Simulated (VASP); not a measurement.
# Fe in VASP: further runs, part 2 of 2

VASP 6.6.1.

### 5 Single point, PBE, collinear spin, ferromagnetic start (z stretched by -1.5 % at fixed volume)

File INCAR:

```
PREC = Accurate
ENCUT = 520
EDIFF = 1E-7
ISMEAR = -1
SIGMA = 0.03
LREAL = False
LASPH = True
NELM = 150
ALGO = Normal
ISIF = 2
LWAVE = False
LCHARG = True
ISPIN = 2
MAGMOM = 3
LORBIT = 11
LMAXMIX = 4
GGA = PE
LELF = True
LVHAR = True
NBANDS = 14
```

File KPOINTS:

```
regular mesh
0
Gamma
  18 18 18
```

File POSCAR:

```
Fe
1.0
    2.3858026636      0.0000000000      0.0000000000
    0.0000000000      2.3858026636      0.0000000000
    0.0000000000      0.0000000000      2.3323239119
Fe
1
Direct
    0.0000000000      0.0000000000      0.0000000000
```

Potentials or basis: VASP PAW PBE potentials, release 64 (Fe).

Run with:

```bash
> cat potpaw_PBE.64/Fe/POTCAR > POTCAR
> mpirun -np 1 vasp_std > vasp.out
```

OUTCAR:

```text
PREC = Accurate
   ENCUT = 520
   EDIFF = 1E-7
   ISMEAR = -1
   LREAL = False
   LASPH = True
   NELM = 150
   ISIF = 2
   ISPIN = 2
   LORBIT = 11
   GGA = PE

 ion  position               nearest neighbor table
   1  0.000  0.000  0.000-

  LATTYP: Found a simple tetragonal cell.
 ALAT       =     2.3858026636
 C/A-ratio  =     0.9775845871

  Lattice vectors:

 A1 = (   2.3858026636,   0.0000000000,   0.0000000000)
 A2 = (   0.0000000000,   2.3858026636,   0.0000000000)
 A3 = (   0.0000000000,   0.0000000000,   2.3323239119)

Analysis of symmetry for initial positions (statically):
=====================================================================
 Subroutine PRICEL returns:
 Original cell was already a primitive cell.

 Routine SETGRP: Setting up the symmetry group for a
 simple tetragonal supercell.

 Subroutine GETGRP returns: Found 16 space group operations
 (whereof 16 operations were pure point group operations)
 out of a pool of 16 trial point group operations.

The static configuration has the point symmetry D_4h.

Analysis of symmetry for dynamics (positions and initial velocities):
=====================================================================
 Subroutine PRICEL returns:
 Original cell was already a primitive cell.

 Routine SETGRP: Setting up the symmetry group for a
 simple tetragonal supercell.

 Subroutine GETGRP returns: Found 16 space group operations
 (whereof 16 operations were pure point group operations)
 out of a pool of 16 trial point group operations.

The dynamic configuration has the point symmetry D_4h.

Analysis of structural, dynamic, and magnetic symmetry:
=====================================================================
 Subroutine PRICEL returns:
 Original cell was already a primitive cell.

 Routine SETGRP: Setting up the symmetry group for a
 simple tetragonal supercell.

 Subroutine GETGRP returns: Found 16 space group operations
 (whereof 16 operations were pure point group operations)
 out of a pool of 16 trial point group operations.

The overall configuration has the point symmetry D_4h.

 Subroutine INISYM returns: Found 16 space group operations
 (whereof 16 operations are pure point group operations),
 and found     1 'primitive' translations

----------------------------------------------------------------------------------------

                                     Primitive cell

  volume of cell :      13.2757

  direct lattice vectors                    reciprocal lattice vectors
     2.385802664  0.000000000  0.000000000     0.419146150  0.000000000  0.000000000
     0.000000000  2.385802664  0.000000000     0.000000000  0.419146150  0.000000000
     0.000000000  0.000000000  2.332323912     0.000000000  0.000000000  0.428756913

  length of vectors
     2.385802664  2.385802664  2.332323912     0.419146150  0.419146150  0.428756913

  position of ions in fractional coordinates (direct lattice)
     0.000000000  0.000000000  0.000000000

  ion indices of the primitive-cell ions
   primitive index   ion index
                 1           1

----------------------------------------------------------------------------------------

 KPOINTS: regular mesh

Automatic generation of k-mesh.
 Grid dimensions read from file:
 generate k-points for:   18   18   18

 Generating k-lattice:

[... 70 lines left out ...]
   TEBEG  =    0.0;   TEEND  =   0.0 temperature during run
   PSTRESS=    0.0 pullay stress
   NELECT =       8.0000    total number of electrons
   NUPDOWN=      -1.0000    fix difference up-down
   EMIN   =  10.00;   EMAX   =-10.00  energy-range for DOS
   EFERMI =   0.00;   METHOD = LEGACY
   ISMEAR =    -1;   SIGMA  =   0.03  broadening in eV -4-tet -1-fermi 0-gaus
   EFERMI_NEDOS =   21; number of points for ismear=-14 and -15
   IALGO  =     38    algorithm
   IMIX   =      4    mixing-type and parameters
     AMIX     =   0.40;   BMIX     =  1.00
     AMIX_MAG =   1.60;   BMIX_MAG =  1.00
  volume/ion in A,a.u.               =      13.28        89.59
  Fermi-wavevector in a.u.,A,eV,Ry     =   1.382777  2.613070 26.015327  1.912073
  Thomas-Fermi vector in A             =   2.507437
   LORBIT       =     11    0 simple, 1 ext, 2 COOP (PROOUT), +10 PAW based schemes
   GGA     = PE    functional components
   LHFCALC =     F    Hartree Fock is set to
   AEXX    =    0.0000 exact exchange contribution
   IVDW    =     0    specifies the selected vdW correction
   LEPSILON=     F    determine dielectric tensor
   LRPA    =     F    only Hartree local field effects (RPA)
 spin polarized calculation
  energy-cutoff  :      520.00
  volume of cell :       13.28
 maximum number of plane-waves:       372
 NGX is ok and might be reduce to    18
   NGX =  9   NGY =  9   NGZ =  9

 number of electron       8.0000004 magnetization       2.3704783

 Free energy of the ion-electron system (eV)
  ---------------------------------------------------
  ext. energy  EPLUGINS =         0.00000000
  ---------------------------------------------------
  free energy    TOTEN  =        -7.48249019 eV

  energy without entropy =       -7.47996089  energy(sigma->0) =       -7.48122554

 E-fermi :   4.6737     XC(G=0): -12.1563

 val. band max:        4.6735393352   @ k =   0.1111   0.0556   0.4444
 cond. band min:       4.6796270729   @ k =   0.3889   0.3889   0.3333
 fundamental gap:      0.0060877378
 Fermi energy:         4.6736728654

 spin component 1

 k-point     1 :       0.0000    0.0000    0.0000
  band No.  band energies     occupation
      1      -3.1395      1.00000
      2       0.7336      1.00000
      3       0.7990      1.00000
      4       4.0306      1.00000
      5       4.1250      1.00000
      6       4.1250      1.00000
      7      22.9583      0.00000
      8      22.9583      0.00000
      9      24.1941      0.00000
     10      26.8647      0.00000
     11      27.5435      0.00000
     12      31.7084      0.00000
     13      43.8075      0.00000
     14      43.8075      0.00000
[... 379 lines left out ...]
      3       2.1067      1.00000
      4       3.2924      1.00000
      5       3.3628      1.00000
      6       4.0723      1.00000
      7      12.0316      0.00000
      8      22.8450      0.00000
      9      28.5328      0.00000
     10      29.0510      0.00000
     11      30.7719      0.00000
     12      34.6284      0.00000
     13      37.6631      0.00000
     14      37.8824      0.00000

 [... further k-points ...]

 spin component 2

 k-point     1 :       0.0000    0.0000    0.0000
  band No.  band energies     occupation
      1      -2.8553      1.00000
      2       2.1990      1.00000
      3       2.2820      1.00000
      4       7.0609      0.00000
      5       7.1459      0.00000
      6       7.1460      0.00000
      7      23.5753      0.00000
      8      23.5753      0.00000
      9      24.8050      0.00000
     10      27.3010      0.00000
     11      27.9536      0.00000
     12      31.5638      0.00000
     13      44.2245      0.00000
     14      44.2245      0.00000
[... 379 lines left out ...]
      3       3.4876      1.00000
      4       5.8974      0.00000
      5       6.1522      0.00000
      6       7.0813      0.00000
      7      12.9317      0.00000
      8      23.3818      0.00000
      9      29.1732      0.00000
     10      29.2807      0.00000
     11      31.2126      0.00000
     12      35.0755      0.00000
     13      38.2943      0.00000
     14      38.3631      0.00000

 [... further k-points ...]

------------------------ aborting loop because EDIFF is reached ----------------------------------------

  FORCE on cell =-STRESS in cart. coord.  units (eV):
  Direction    XX          YY          ZZ          XY          YZ          ZX
  --------------------------------------------------------------------------------------
  -------------------------------------------------------------------------------------
  Total       -0.2589538     -0.2589538      0.4628804      0.0000000      0.0000000      0.0000000
  in kB      -31.2517978    -31.2517978     55.8626418      0.0000000      0.0000000      0.0000000
  external PRESSURE =      -2.2136513 kB  Pullay stress =       0.0000000 kB

 VOLUME and BASIS-vectors are now :
 -----------------------------------------------------------------------------
  energy-cutoff  :      520.00
  volume of cell :       13.28
      direct lattice vectors                 reciprocal lattice vectors
     2.385802664  0.000000000  0.000000000     0.419146150  0.000000000  0.000000000
     0.000000000  2.385802664  0.000000000     0.000000000  0.419146150  0.000000000
     0.000000000  0.000000000  2.332323912     0.000000000  0.000000000  0.428756913

 POSITION                                       TOTAL-FORCE (eV/Angst)
 -----------------------------------------------------------------------------------
      0.00000      0.00000      0.00000         0.000000      0.000000      0.000000
 -----------------------------------------------------------------------------------
    total drift:                                0.000000      0.000000     -0.000000

  FREE ENERGIE OF THE ION-ELECTRON SYSTEM (eV)
  ---------------------------------------------------
  free  energy   TOTEN  =        -7.4824901878 eV

  energy  without entropy=       -7.4799608939  energy(sigma->0) =       -7.48122554

 total charge

# of ion       s       p       d       tot
------------------------------------------
    1        0.496   0.411   6.272   7.179

 magnetization (x)

# of ion       s       p       d       tot
------------------------------------------
    1        0.001  -0.011   2.370   2.360
```

OSZICAR:

```text
N       E                     dE             d eps       ncg     rms          rms(c)
DAV:   1     0.235404073865E+02    0.23540E+02   -0.37892E+03 33194   0.669E+02
DAV:   2    -0.699386971780E+01   -0.30534E+02   -0.27938E+02 33392   0.125E+02
DAV:   3    -0.801564003506E+01   -0.10218E+01   -0.10106E+01 37094   0.241E+01
DAV:   4    -0.801966730586E+01   -0.40273E-02   -0.40269E-02 36332   0.137E+00
DAV:   5    -0.801969121268E+01   -0.23907E-04   -0.23907E-04 37634   0.110E-01    0.921E+00
DAV:   6    -0.759559275225E+01    0.42410E+00   -0.84673E+00 37688   0.327E+01    0.561E+00
DAV:   7    -0.748983701161E+01    0.10576E+00   -0.73803E-01 37500   0.928E+00    0.315E+00
DAV:   8    -0.748735100102E+01    0.24860E-02   -0.61496E-03 35136   0.521E-01    0.139E+00
DAV:   9    -0.748233985444E+01    0.50111E-02   -0.53645E-03 38958   0.388E-01    0.235E-01
DAV:  10    -0.748245034270E+01   -0.11049E-03   -0.53764E-04 35936   0.133E-01    0.542E-02
DAV:  11    -0.748248739611E+01   -0.37053E-04   -0.91465E-05 37046   0.750E-02    0.329E-02
DAV:  12    -0.748248893479E+01   -0.15387E-05   -0.44452E-06 35276   0.198E-02    0.147E-02
DAV:  13    -0.748249021666E+01   -0.12819E-05   -0.15405E-06 35964   0.100E-02    0.379E-03
DAV:  14    -0.748249018783E+01    0.28831E-07   -0.20914E-07 36052   0.478E-03
   1 F= -.74824902E+01 E0= -.74812255E+01  d E =-.252929E-02  mag=     2.3706
```

stdout:

```text
POSCAR found type information on POSCAR Fe
 POSCAR found :  1 types and       1 ions
 scaLAPACK will be used
 LDA part: xc-table for (Slater+PW92), standard interpolation
 POSCAR, INCAR and KPOINTS ok, starting setup
 FFT: planning ... GRIDC
 FFT: planning ... GRID_SOFT
 FFT: planning ... GRID
 WAVECAR not read
 entering main loop
```

It took 2.2 min on 1 thread of AMD EPYC 7R13 (Zen 3), shared host; peak memory 0.22 GiB.

What came out:

| Quantity | Value |
| --- | --- |
| Free energy | -7.4825 eV |
| Pressure | -0.2 GPa |
| Net moment | 2.37 μB per cell |
| Site moments | Fe +2.36 μB |
| Valence electrons inside the program's atomic spheres | Fe 7.18 |

Stress tensor (GPa, compression positive):
```
-3.13  0.00  0.00
 0.00 -3.13  0.00
 0.00  0.00  5.59
```

Levels at points of the mesh, in eV from the Fermi level:
Spin up:
```csv
k point,band 2,band 3,band 4,band 5,band 6,band 7,band 8,band 9
"(0.00, 0.00, 0.00)",-3.94,-3.87,-0.64,-0.55,-0.55,18.28,18.28,19.52
"(0.50, 0.00, 0.00)",-3.45,-1.82,-1.66,-1.21,-0.45,4.03,22.80,25.55
"(0.50, 0.50, 0.00)",-3.10,-1.44,-1.44,0.71,4.83,4.83,10.81,11.68
"(0.00, 0.00, 0.50)",-3.32,-1.90,-1.90,-0.96,-0.52,4.49,22.52,25.51
"(0.50, 0.00, 0.50)",-2.87,-1.66,-1.55,0.84,5.10,5.20,11.07,12.03
"(0.50, 0.50, 0.50)",-3.99,-3.81,0.79,0.95,11.71,11.75,11.75,12.69
```
Spin down:
| k point | band 1 | band 2 | band 3 | band 4 | band 5 | band 6 |
| --- | --- | --- | --- | --- | --- | --- |
| (0.00, 0.00, 0.00) | -7.53 | -2.47 | -2.39 | 2.39 | 2.47 | 2.47 |
| (0.50, 0.00, 0.00) | -3.11 | -1.90 | -1.08 | 0.98 | 1.15 | 2.59 |
| (0.50, 0.50, 0.00) | -3.04 | -1.62 | 1.42 | 1.42 | 2.67 | 5.18 |
| (0.00, 0.00, 0.50) | -2.87 | -1.74 | -0.84 | 0.87 | 0.87 | 2.53 |
| (0.50, 0.00, 0.50) | -3.12 | -1.36 | 1.18 | 1.33 | 2.78 | 5.46 |
| (0.50, 0.50, 0.50) | -1.78 | -1.78 | -1.55 | 2.76 | 2.88 | 12.30 |

Caveat: the stress differs along the axes, from -3 to 6 GPa.

### 6 Overview

| task | potentials or basis | cell | k mesh | cutoff (eV) | gap on the mesh (eV) | pressure (GPa) | moment (μB) |
| --- | --- | --- | --- | --- | --- | --- | --- |
| relaxation of cell and atoms | VASP PAW PBE potentials, release 64 (Fe_sv) | relaxed from a = 2.283 Å, 1 atom | 18 × 18 × 18 | 690 | none | 0.0 | 2.34 |
| single point | VASP PAW PBE potentials, release 64 (Fe) | a = 2.368 Å, 1 atom | 5 × 5 × 5 | 520 | none | -9.7 | 1.70 |
| single point | VASP PAW PBE potentials, release 64 (Fe) | a = 2.368 Å, 1 atom | 14 × 14 × 14 | 520 | none | 0.5 | 2.45 |
| single point | VASP PAW PBE potentials, release 64 (Fe) | a = 2.386, b = 2.386, c = 2.332 Å, 1 atom | 18 × 18 × 18 | 520 | none | -0.2 | 2.37 |

Alike in all rows: level PBE; spin collinear, ferromagnetic start; smearing fermi-dirac 0.03 eV.

Caveats: some runs use coarse meshes; the stress differs along the axes, from -3 to 6 GPa (at least some runs).

Absolute energies hang on the potentials; compare differences alone.

The gap in the log of VASP goes by the Fermi energy; the results here count the filled bands.